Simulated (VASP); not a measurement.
A run of VASP 6.6.1 is set up as follows.

Contents of INCAR:

```
SYSTEM = HfS2
ALGO = Normal
DIPOL = 0.5 0.5 0.500
EDIFF = 1E-6
ENCUT = 400
GGA = PE
GGA_COMPAT = .FALSE.
IDIPOL = 3
ISIF = 2
ISMEAR = 0
IVDW = 12
LASPH = .TRUE.
LCHARG = .FALSE.
LDIPOL = .TRUE.
LREAL = .FALSE.
LWAVE = .FALSE.
NBANDS = 18
NELM = 120
NELMDL = -8
PREC = Accurate
SIGMA = 0.02
```

KPOINTS

```
k-points
0
G
  9 9 1
  0 0 0
```

File POSCAR:

```
HfS2
1.0
    3.4010000000      0.0000000000      0.0000000000
   -1.7005000000      2.9453523983      0.0000000000
    0.0000000000      0.0000000000     31.8247012176
S Hf
2 1
Direct
    0.6666666667      0.3333333333      0.4578314973
    0.3333333333      0.6666666667      0.5421685027
    0.0000000000      0.0000000000      0.5000000000
```

Potentials or basis: VASP PAW PBE potentials, release 64 (S, Hf_pv).

Command:

```sh
$ cat potpaw_PBE.64/S/POTCAR potpaw_PBE.64/Hf_pv/POTCAR > POTCAR
$ mpirun -np 1 vasp_std > vasp.out
```

(1) Predict the dispersion energy per atom.

(2) Predict the band gap on the k mesh.

## Answers

(1) -0.267 eV.

(2) 1.03 eV (least direct gap 1.90 eV).

Caveat: spin-orbit coupling is left out, which moves the levels of the heavy elements.

Time and hardware: the PBE+D3(BJ) single point behind this (3 atoms in its input) took 97 s on one MPI rank of Intel Xeon (Emerald Rapids). The host was shared with other jobs.
